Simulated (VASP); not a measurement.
ZnCl2, 3 atoms in the cell. The cell holds a slab with vacuum, 3 atoms: a = 2.908 Å, b = 2.908 Å, c = 32.000 Å, α = 90.00°, β = 90.00°, γ = 120.00°. 

| Property | Result |
| --- | --- |
| Program | VASP 6.6.1 |
| Task | single point |
| Functional | PBE |
| Dispersion | D3(BJ) |
| Potentials or basis | VASP PAW PBE potentials, release 64 (Zn, Cl) |
| Cutoff | 400 eV |
| k mesh | 9 × 9 × 1 |
| Occupations | gaussian, width 0.1 eV |
| Spin | no spin polarisation |
| Dipole correction | yes |
| Further INCAR settings | ALGO = Normal; EDIFF = 1e-06; NBANDS = 20; NELMDL = -8 |

Potentials or basis: VASP PAW PBE potentials, release 64 (Zn, Cl).

Command:

```bash
$ cat potpaw_PBE.64/Zn/POTCAR potpaw_PBE.64/Cl/POTCAR > POTCAR
$ mpirun -np 1 vasp_std > vasp.out
```

Hardware: 1 thread of Intel(R) Xeon(R) Processor (Emerald Rapids), with other jobs on the host.

Question: How long does it take, and how much memory?

Answer: It took 84 s on 1 thread of Intel(R) Xeon(R) Processor (Emerald Rapids), with other jobs on the host, peak memory 0.28 GiB. Counts: scf iterations 22, k points 12.
